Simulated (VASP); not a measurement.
# CuHg (R-3m) in VASP: single point with PBE

Aim: the single point of CuHg with PBE.

All numbers are computed with VASP 6.6.1; they aren't measurements. Logs are shortened: lines on timing, memory, paths and dates and some standing lists are left out, and cuts for length are marked.

### 1 The cell of the first run

Symmetry: R-3m, No. 166, trigonal system. Conventional cell: a = 2.986 Å, b = 2.986 Å, c = 14.266 Å, α = 90.00°, β = 90.00°, γ = 120.00°. Within 3.9 Å of Cu (site symmetry -3m) lie 6 Hg at 2.94 Å and 6 Cu at 2.99 Å. Within 3.9 Å of Hg (site symmetry -3m) lie 6 Cu at 2.94 Å and 6 Hg at 2.99 Å.

### 2 Single point, PBE

File INCAR:

```
PREC = Accurate
ENCUT = 600
EDIFF = 1E-6
ISMEAR = 0
SIGMA = 0.1
LREAL = F
LASPH = T
NELM = 120
ALGO = Normal
ISIF = 2
LWAVE = F
LCHARG = F
GGA = PE
NBANDS = 18
GGA_COMPAT = F
```

File KPOINTS:

```
regular mesh
0
Gamma
  6 6 6
```

File POSCAR:

```
CuHg
1.0
    1.4929043492      0.8619287279      4.7551768159
   -1.4929043492      0.8619287279      4.7551768159
    0.0000000000     -1.7238574557      4.7551768159
Cu Hg
1 1
Direct
    0.0000000000      0.0000000000      0.0000000000
    0.5000000000      0.5000000000      0.5000000000
```

Potentials or basis: VASP PAW PBE potentials, release 64 (Cu, Hg).

Run with:

```
> cat potpaw_PBE.64/Cu/POTCAR potpaw_PBE.64/Hg/POTCAR > POTCAR
> mpirun -np 1 vasp_std > vasp.out
```

OUTCAR:

```text
PREC = Accurate
   ENCUT = 600
   EDIFF = 1E-6
   ISMEAR = 0
   LREAL = F
   LASPH = T
   NELM = 120
   ISIF = 2
   GGA = PE

 ion  position               nearest neighbor table
   1  0.000  0.000  0.000-   2 2.94   2 2.94   2 2.94   2 2.94   2 2.94   2 2.94
   2  0.500  0.500  0.500-   1 2.94   1 2.94   1 2.94   1 2.94   1 2.94   1 2.94

  LATTYP: Found a trigonal (rhomboedric) cell.
 ALAT       =     5.0580026768
 COS(alpha) =     0.8257648184

  Lattice vectors:

 A1 = (   1.4929043492,   0.8619287279,   4.7551768159)
 A2 = (  -1.4929043492,   0.8619287279,   4.7551768159)
 A3 = (   0.0000000000,  -1.7238574557,   4.7551768159)

Analysis of symmetry for initial positions (statically):
=====================================================================
 Subroutine PRICEL returns:
 Original cell was already a primitive cell.

 Routine SETGRP: Setting up the symmetry group for a
 trigonal (rhombohedral) supercell.

 Subroutine GETGRP returns: Found 12 space group operations
 (whereof 12 operations were pure point group operations)
 out of a pool of 12 trial point group operations.

The static configuration has the point symmetry D_3d.

Analysis of symmetry for dynamics (positions and initial velocities):
=====================================================================
 Subroutine PRICEL returns:
 Original cell was already a primitive cell.

 Routine SETGRP: Setting up the symmetry group for a
 trigonal (rhombohedral) supercell.

 Subroutine GETGRP returns: Found 12 space group operations
 (whereof 12 operations were pure point group operations)
 out of a pool of 12 trial point group operations.

The dynamic configuration has the point symmetry D_3d.

 Subroutine INISYM returns: Found 12 space group operations
 (whereof 12 operations are pure point group operations),
 and found     1 'primitive' translations

----------------------------------------------------------------------------------------

                                     Primitive cell

  volume of cell :      36.7131

  direct lattice vectors                    reciprocal lattice vectors
     1.492904349  0.861928728  4.755176816     0.334917639  0.193364789  0.070099041
[... 73 lines left out ...]
   ions per type =               1   1
   NGX,Y,Z   is equivalent  to a cutoff of  13.15, 13.15, 13.15 a.u.
   NGXF,Y,Z  is equivalent  to a cutoff of  26.29, 26.29, 26.29 a.u.
 SYSTEM =  unknown system
   PREC   = accura    normal or accurate (medium, high low for compatibility)
   ISTART =      0    job   : 0-new  1-cont  2-samecut
   ICHARG =      2    charge: 1-file 2-atom 10-const
   ISPIN  =      1    spin polarized calculation?
   LNONCOLLINEAR =      F non collinear calculations
   LSORBIT =      F    spin-orbit coupling
   LASPH  =      T    aspherical Exc in radial PAW
   ENCUT  =  600.0 eV  44.10 Ry    6.64 a.u.  10.10 10.10 10.10*2*pi/ulx,y,z
   NELM   =    120;   NELMIN=  2; NELMDL= -5     # of ELM steps
   EDIFF  = 0.1E-05   stopping-criterion for ELM
   LREAL  =      F    real-space projection
[... 7 lines left out ...]
   TEBEG  =    0.0;   TEEND  =   0.0 temperature during run
   PSTRESS=    0.0 pullay stress
   NELECT =      23.0000    total number of electrons
   NUPDOWN=      -1.0000    fix difference up-down
   EMIN   =  10.00;   EMAX   =-10.00  energy-range for DOS
   EFERMI =   0.00;   METHOD = LEGACY
   ISMEAR =     0;   SIGMA  =   0.10  broadening in eV -4-tet -1-fermi 0-gaus
   EFERMI_NEDOS =   21; number of points for ismear=-14 and -15
   IALGO  =     38    algorithm
   IMIX   =      4    mixing-type and parameters
     AMIX     =   0.40;   BMIX     =  1.00
     AMIX_MAG =   1.60;   BMIX_MAG =  1.00
  volume/ion in A,a.u.               =      18.36       123.88
  Fermi-wavevector in a.u.,A,eV,Ry     =   1.400803  2.647134 26.698014  1.962249
  Thomas-Fermi vector in A             =   2.523727
   LORBIT       =      0    0 simple, 1 ext, 2 COOP (PROOUT), +10 PAW based schemes
   GGA     = PE    functional components
   LHFCALC =     F    Hartree Fock is set to
   AEXX    =    0.0000 exact exchange contribution
   IVDW    =     0    specifies the selected vdW correction
   LEPSILON=     F    determine dielectric tensor
   LRPA    =     F    only Hartree local field effects (RPA)
 non-spin polarized calculation
 Gauss-broadening in eV      SIGMA  =   0.10
  energy-cutoff  :      600.00
  volume of cell :       36.71
 maximum number of plane-waves:      1240
   NGX = 21   NGY = 21   NGZ = 21

 number of electron      22.9999996 magnetization

 Free energy of the ion-electron system (eV)
  ---------------------------------------------------
  ext. energy  EPLUGINS =         0.00000000
  ---------------------------------------------------
  free energy    TOTEN  =        -3.30923256 eV

  energy without entropy =       -3.30361106  energy(sigma->0) =       -3.30642181

 E-fermi :   4.2343     XC(G=0): -11.3741

 val. band max:        4.2000557833   @ k =   0.3333   0.1667  -0.0000
 cond. band min:       4.3123766323   @ k =  -0.3333   0.3333   0.0000
 fundamental gap:      0.1123208490
 Fermi energy:         4.2342536636

 k-point     1 :       0.0000    0.0000    0.0000
  band No.  band energies     occupation
      1      -5.4210      2.00000
      2      -3.8257      2.00000
      3      -3.3236      2.00000
      4      -3.3236      2.00000
      5      -2.3050      2.00000
      6      -2.3050      2.00000
[... 481 lines left out ...]
      5      -2.3426      2.00000
      6       0.8997      2.00000
[... 10 lines left out ...]
     17      15.3546      0.00000
     18      17.3740      0.00000

 [... further k-points ...]

------------------------ aborting loop because EDIFF is reached ----------------------------------------

  FORCE on cell =-STRESS in cart. coord.  units (eV):
  Direction    XX          YY          ZZ          XY          YZ          ZX
  --------------------------------------------------------------------------------------
  -------------------------------------------------------------------------------------
  Total       -0.5111666     -0.5111666     -1.2382281      0.0000000     -0.0000000     -0.0000000
  in kB      -22.3075457    -22.3075457    -54.0368431      0.0000000     -0.0000000     -0.0000000
  external PRESSURE =     -32.8839782 kB  Pullay stress =       0.0000000 kB

 VOLUME and BASIS-vectors are now :
 -----------------------------------------------------------------------------
  energy-cutoff  :      600.00
  volume of cell :       36.71
      direct lattice vectors                 reciprocal lattice vectors
     1.492904349  0.861928728  4.755176816     0.334917639  0.193364789  0.070099041
    -1.492904349  0.861928728  4.755176816    -0.334917639  0.193364789  0.070099041
     0.000000000 -1.723857456  4.755176816     0.000000000 -0.386729578  0.070099041

 POSITION                                       TOTAL-FORCE (eV/Angst)
 -----------------------------------------------------------------------------------
      0.00000      0.00000      0.00000        -0.000000     -0.000000      0.000000
      0.00000      0.00000      7.13277         0.000000      0.000000     -0.000000
 -----------------------------------------------------------------------------------
    total drift:                               -0.000000     -0.000000     -0.000000

  FREE ENERGIE OF THE ION-ELECTRON SYSTEM (eV)
  ---------------------------------------------------
  free  energy   TOTEN  =        -3.3092325605 eV

  energy  without entropy=       -3.3036110574  energy(sigma->0) =       -3.30642181
```

OSZICAR:

```text
N       E                     dE             d eps       ncg     rms          rms(c)
DAV:   1     0.166287622943E+03    0.16629E+03   -0.12346E+04  1200   0.186E+03
DAV:   2     0.268487964487E+01   -0.16360E+03   -0.15494E+03  1164   0.336E+02
DAV:   3    -0.379654546643E+01   -0.64814E+01   -0.63579E+01  1380   0.816E+01
DAV:   4    -0.385892856509E+01   -0.62383E-01   -0.62344E-01  1442   0.715E+00
DAV:   5    -0.385963997368E+01   -0.71141E-03   -0.71139E-03  1392   0.801E-01    0.830E+00
DAV:   6    -0.372436409043E+01    0.13528E+00   -0.68015E+00  1242   0.508E+01    0.510E+00
DAV:   7    -0.332125319340E+01    0.40311E+00   -0.19648E+00  1334   0.356E+01    0.399E+00
DAV:   8    -0.331456629282E+01    0.66869E-02   -0.54467E-02  1308   0.206E+00    0.171E+00
DAV:   9    -0.330992054579E+01    0.46457E-02   -0.40381E-02  1392   0.415E+00    0.226E-01
DAV:  10    -0.330933077731E+01    0.58977E-03   -0.67901E-03  1394   0.177E+00    0.751E-02
DAV:  11    -0.330923196821E+01    0.98809E-04   -0.68379E-04  1550   0.521E-01    0.193E-02
DAV:  12    -0.330923291440E+01   -0.94619E-06   -0.16209E-05  1316   0.366E-02    0.111E-02
DAV:  13    -0.330923256049E+01    0.35390E-06   -0.73049E-06  1490   0.512E-02
   1 F= -.33092326E+01 E0= -.33064218E+01  d E =-.562150E-02
```

Run time: 1.8 min. Hardware: 1 thread of Intel Xeon (Emerald Rapids), shared host; peak memory 0.25 GiB.

Results:

```
Free energy            : -3.3092 eV
Pressure               : -3.3 GPa
Band gap on the k mesh : zero (an odd number of electrons rules out a gap without spin polarisation)
```

Stress tensor (GPa, compression positive):
```
-2.23  0.00  0.00
 0.00 -2.23  0.00
 0.00  0.00 -5.40
```

Caveat: the k points lie up to 0.41 Å⁻¹ apart, too coarse for converged energies and pressures of a metal; spin-orbit coupling is left out, which moves the levels of the heavy elements.

The gap in the log of VASP goes by the Fermi energy; the results here count the filled bands.